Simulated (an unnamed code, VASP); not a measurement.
**One calculation of TiO2, two programs**

```
CELL_PARAMETERS angstrom
4.54806 0.00000 0.00000
0.00000 4.54806 0.00000
0.00000 0.00000 2.95900
ATOMIC_POSITIONS crystal
Ti 0.00000 0.00000 0.00000
Ti 0.50000 0.50000 0.50000
O 0.30600 0.30600 0.00000
O 0.19400 0.80600 0.50000
O 0.69400 0.69400 0.00000
O 0.80600 0.19400 0.50000
```

Change from the starting cell: equal xx and yy strain of -1 %, crystal datasets.

Alike in both runs: task electric field gradients; functional PBE; k mesh 7 × 7 × 10; occupations fermi-dirac, width 0.05 eV; no spin polarisation.

```csv
,VASP,unnamed code
version,VASP 6.6.1,unnamed code
potentials or method,"VASP PAW PBE potentials, release 64 (Ti_sv, O), cutoff 520 eV","all-electron PAW with datasets made for the crystal, scalar-relativistic"
```

VASP gave:

| Quantity | Value |
| --- | --- |
| gap on the k mesh at the Fermi level (eV) | 1.94 |
| pressure (GPa) | 10.9 |
| traceless stress, the component that is largest in VASP (GPa) | -1.24 |
| rms of the force components (eV/Å) | 0.167 |
| size of Vzz on the site where it differs most (V/Å²) | 24.7 |

Which values does the unnamed code return?

gap on the k mesh at the Fermi level (eV): 1.96; pressure (GPa): 10.2; traceless stress, the component that is largest in VASP (GPa): -1.48; rms of the force components (eV/Å): 0.155; size of Vzz on the site where it differs most (V/Å²): 24.2.

Atom by atom the forces differ by 0.013 eV/Å (rms over components). The unnamed code ran all-electron here, and VASP with PAW potentials.

How long it took:

|  | VASP | unnamed code |
| --- | --- | --- |
| wall time | not given | 13 s |
| run on | 1 core | 2 threads |
| processor | AMD EPYC 7R43 (Zen 3) | Intel Xeon Platinum 8488C (Sapphire Rapids) |
| launch command | `mpirun -np 1 vasp_std > vasp.out` | `dft run input.yaml --threads 2 --pin off --max-ram 6144MiB --backend cpu --events-out ev --progress --plain --runs-dir out` |

Each time is that of a single run on a host shared with other jobs, which can slow it. A run may also have computed things that aren't shown. The unnamed code was a development build. These times show the scale of the cost.
